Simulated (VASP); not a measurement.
# Sb in VASP: single point with PBE

Aim: the single point of Sb with PBE.

Everything below comes from runs of VASP 6.6.1. Logs are shortened: lines on timing, memory, paths and dates and some standing lists are left out, and cuts for length are marked.

## Step 1: The cell of the first run

The cell holds a sheet with vacuum, 2 atoms: a = 4.120 Å, b = 4.120 Å, c = 27.100 Å, α = 90.00°, β = 90.00°, γ = 120.00°.

## Step 2: Single point, PBE

File INCAR:

```
ALGO = Normal
DIPOL = 0.5 0.5 0.289
EDIFF = 1E-6
ENCUT = 400
GGA = PE
GGA_COMPAT = False
IDIPOL = 3
ISIF = 2
ISMEAR = 0
LASPH = True
LCHARG = True
LDIPOL = True
LELF = True
LREAL = False
LVACPOTAV = True
LVHAR = True
LWAVE = False
NBANDS = 12
NELM = 120
NELMDL = -8
PREC = Accurate
SIGMA = 0.03
```

File KPOINTS:

```
k-points
0
Gamma
  12 12 1
```

File POSCAR:

```
Sb
1.0
    4.1204333459      0.0000000000      0.0000000000
   -2.0602166730      3.5683999522      0.0000000000
    0.0000000000      0.0000000000     27.1000000030
Sb
2
Direct
    0.3333333333      0.6666666667      0.2585945618
    0.6666666667      0.3333333333      0.3188962131
```

Potentials or basis: VASP PAW PBE potentials, release 64 (Sb).

Run with:

```bash
cat potpaw_PBE.64/Sb/POTCAR > POTCAR
mpirun -np 1 vasp_std > vasp.out
```

OUTCAR:

```text
EDIFF = 1E-6
   ENCUT = 400
   GGA = PE
   ISIF = 2
   ISMEAR = 0
   LASPH = True
   LREAL = False
   NELM = 120
   NELMDL = -8
   PREC = Accurate

 ion  position               nearest neighbor table
   1  0.333  0.667  0.259-   2 2.89   2 2.89   2 2.89
   2  0.667  0.333  0.319-   1 2.89   1 2.89   1 2.89

  LATTYP: Found a hexagonal cell.
 ALAT       =     4.1204333459
 C/A-ratio  =     6.5769781302

  Lattice vectors:

 A1 = (   4.1204333459,   0.0000000000,   0.0000000000)
 A2 = (  -2.0602166730,   3.5683999522,   0.0000000000)
 A3 = (   0.0000000000,   0.0000000000,  27.1000000030)

Analysis of symmetry for initial positions (statically):
=====================================================================
 Subroutine PRICEL returns:
 Original cell was already a primitive cell.

 Routine SETGRP: Setting up the symmetry group for a
 hexagonal supercell.

 Subroutine GETGRP returns: Found 12 space group operations
 (whereof  6 operations were pure point group operations)
 out of a pool of 24 trial point group operations.

The static configuration has the point symmetry C_3v.
 The point group associated with its full space group is D_3d.

Analysis of symmetry for dynamics (positions and initial velocities):
=====================================================================
 Subroutine PRICEL returns:
 Original cell was already a primitive cell.

 Routine SETGRP: Setting up the symmetry group for a
 hexagonal supercell.

 Subroutine GETGRP returns: Found 12 space group operations
 (whereof  6 operations were pure point group operations)
 out of a pool of 24 trial point group operations.

The dynamic configuration has the point symmetry C_3v.
 The point group associated with its full space group is D_3d.

 Subroutine INISYM returns: Found 12 space group operations
 (whereof  6 operations are pure point group operations),
 and found     1 'primitive' translations

----------------------------------------------------------------------------------------

                                     Primitive cell

  volume of cell :     398.4609

  direct lattice vectors                    reciprocal lattice vectors
     4.120433346  0.000000000  0.000000000     0.242692920  0.140118823  0.000000000
    -2.060216673  3.568399952  0.000000000     0.000000000  0.280237645  0.000000000
     0.000000000  0.000000000 27.100000003     0.000000000  0.000000000  0.036900369

  length of vectors
     4.120433346  4.120433346 27.100000003     0.280237645  0.280237645  0.036900369

  position of ions in fractional coordinates (direct lattice)
     0.333333333  0.666666667  0.258594562
     0.666666667  0.333333333  0.318896213

  ion indices of the primitive-cell ions
   primitive index   ion index
[... 89 lines left out ...]
  volume/ion in A,a.u.               =     199.23      1344.47
  Fermi-wavevector in a.u.,A,eV,Ry     =   0.479306  0.905757  3.125725  0.229734
  Thomas-Fermi vector in A             =   1.476252
   LORBIT       =      0    0 simple, 1 ext, 2 COOP (PROOUT), +10 PAW based schemes
   GGA     = PE    functional components
   LHFCALC =     F    Hartree Fock is set to
   AEXX    =    0.0000 exact exchange contribution
   IVDW    =     0    specifies the selected vdW correction
   LEPSILON=     F    determine dielectric tensor
   LRPA    =     F    only Hartree local field effects (RPA)
 non-spin polarized calculation
 Gauss-broadening in eV      SIGMA  =   0.03
  energy-cutoff  :      400.00
  volume of cell :      398.46
 maximum number of plane-waves:      7281
 NGX is ok and might be reduce to    28

 dipolmoment           0.000000      0.000000      0.000001 electrons x Angstroem

 number of electron      10.0000001 magnetization

 dipolmoment           0.000000      0.000000     -0.000000 electrons x Angstroem

 Free energy of the ion-electron system (eV)
  ---------------------------------------------------
  ext. energy  EPLUGINS =         0.00000000
  ---------------------------------------------------
  free energy    TOTEN  =        -8.10617231 eV

  energy without entropy =       -8.10617231  energy(sigma->0) =       -8.10617231

 E-fermi :  -3.0088     XC(G=0):  -1.9861

 val. band max:       -3.1459909529   @ k =   0.0000   0.0000   0.0000
 cond. band min:      -1.8331949495   @ k =   0.3333   0.0000   0.0000
 fundamental gap:      1.3127960034
 Fermi energy:        -3.0088246556

 k-point     1 :       0.0000    0.0000    0.0000
  band No.  band energies     occupation
      1     -14.3988      2.00000
      2      -9.3889      2.00000
      3      -3.6837      2.00000
      4      -3.1460      2.00000
      5      -3.1460      2.00000
      6      -1.5855      0.00000
      7      -0.3381      0.00000
      8      -0.3381      0.00000
      9       1.1913      0.00000
     10       1.4515      0.00000
     11       1.8973      0.00000
     12       2.1935      0.00000
[... 256 lines left out ...]
 k-point    19 :       0.3333    0.3333    0.0000
  band No.  band energies     occupation
      1     -11.6031      2.00000
      2     -11.6031      2.00000
      3      -6.6399      2.00000
      4      -4.8895      2.00000
      5      -4.8895      2.00000
      6      -1.5836      0.00000
      7       0.4860      0.00000
      8       0.4860      0.00000
      9       3.4950      0.00000
     10       4.1321      0.00000
     11       4.1321      0.00000
     12       4.6017      0.00000

------------------------ aborting loop because EDIFF is reached ----------------------------------------

 vacuum level on the upper side and lower side of the slab       (xc-potential included)        -0.123        -0.124

  FORCE on cell =-STRESS in cart. coord.  units (eV):
  Direction    XX          YY          ZZ          XY          YZ          ZX
  --------------------------------------------------------------------------------------
  -------------------------------------------------------------------------------------
  Total        0.0483931      0.0483931      0.1395032     -0.0000000      0.0000000      0.0000000
  in kB        0.1945844      0.1945844      0.5609303     -0.0000000      0.0000000      0.0000000
  external PRESSURE =       0.3166997 kB  Pullay stress =       0.0000000 kB

 VOLUME and BASIS-vectors are now :
 -----------------------------------------------------------------------------
  energy-cutoff  :      400.00
  volume of cell :      398.46
      direct lattice vectors                 reciprocal lattice vectors
     4.120433346  0.000000000  0.000000000     0.242692920  0.140118823  0.000000000
    -2.060216673  3.568399952  0.000000000     0.000000000  0.280237645  0.000000000
     0.000000000  0.000000000 27.100000003     0.000000000  0.000000000  0.036900369

 POSITION                                       TOTAL-FORCE (eV/Angst)
 -----------------------------------------------------------------------------------
     -0.00000      2.37893      7.00791         0.000000     -0.000000     -0.088596
      2.06022      1.18947      8.64209        -0.000000      0.000000      0.088596
 -----------------------------------------------------------------------------------
    total drift:                               -0.000000     -0.000000     -0.000003

  FREE ENERGIE OF THE ION-ELECTRON SYSTEM (eV)
  ---------------------------------------------------
  free  energy   TOTEN  =        -8.1061723126 eV

  energy  without entropy=       -8.1061723126  energy(sigma->0) =       -8.10617231

 vacuum level on the upper side and lower side of the slab         1.734         1.734
```

stdout:

```text
POSCAR found type information on POSCAR Sb
 POSCAR found :  1 types and       2 ions
 scaLAPACK will be used
 LDA part: xc-table for (Slater+PW92), standard interpolation
 POSCAR, INCAR and KPOINTS ok, starting setup
 FFT: planning ... GRIDC
 FFT: planning ... GRID_SOFT
 FFT: planning ... GRID
 WAVECAR not read
 entering main loop
```

It took 90 s on 1 thread of Intel Xeon 8481C, shared host; peak memory 0.35 GiB.

What came out:

```yaml
Free_energy: -8.1062 eV
Largest_force: 0.089 eV/Å
Band_gap_on_the_k_mesh: 1.31 eV (least direct gap 1.56 eV)
Ionisation_potential_of_the_upper_face: 4.88 eV
```

Forces in eV/Å, atoms in the order of the input:
```
Sb   0.000  0.000 -0.089
Sb   0.000  0.000  0.089
```

Caveat: spin-orbit coupling is left out, which moves the levels of the heavy elements.
